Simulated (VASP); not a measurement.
A run of VASP 6.6.1 is set up as follows.

Contents of INCAR:

```
SYSTEM = Cl
PREC = Accurate ; ENCUT = 520
EDIFF = 1E-6 ; ISMEAR = 0
SIGMA = 0.1 ; LREAL = .FALSE.
LASPH = .TRUE. ; NELM = 100
ALGO = Normal ; ISIF = 2
LWAVE = .FALSE. ; LCHARG = .FALSE.
LDIPOL = .TRUE. ; IDIPOL = 3
DIPOL = 0.5 0.5 0.674 ; GGA = PE
IVDW = 12 ; NBANDS = 14
```

The input KPOINTS:

```
Automatic mesh
0
G
  4 4 1
  0 0 0
```

File POSCAR:

```
Cl
1.0
    5.3951895486      0.0000000000      0.0000000000
   -2.6975947743      4.6723712073      0.0000000000
    0.0000000000      0.0000000000     24.3987269943
Cl
2
Direct
    0.3330805885      0.1663501846      0.6640645769
   -0.3336845563     -0.1668602009      0.6840448939
```

Potentials or basis: VASP PAW PBE potentials, release 64 (Cl).

Run with:

```sh
$ cat potpaw_PBE.64/Cl/POTCAR > POTCAR
$ mpirun -np 1 vasp_std > vasp.out
```

What does it give for the dispersion energy per atom?

-0.045 eV.

What does it give for the largest force?

0.490 eV/Å.

Estimate the gap between the frontier levels.

zero (bands 7 and 8 overlap by 0.02 eV).

Forces on the atoms (eV/Å):
```
Cl   0.004 -0.003  0.490
Cl  -0.004  0.003 -0.490
```

Timing: the PBE+D3(BJ) single point behind this (2 atoms in its input) took 70 s (wall time) on one MPI rank of Intel Xeon 6975P-C (Granite Rapids). The host was shared with other jobs, which can slow a run.
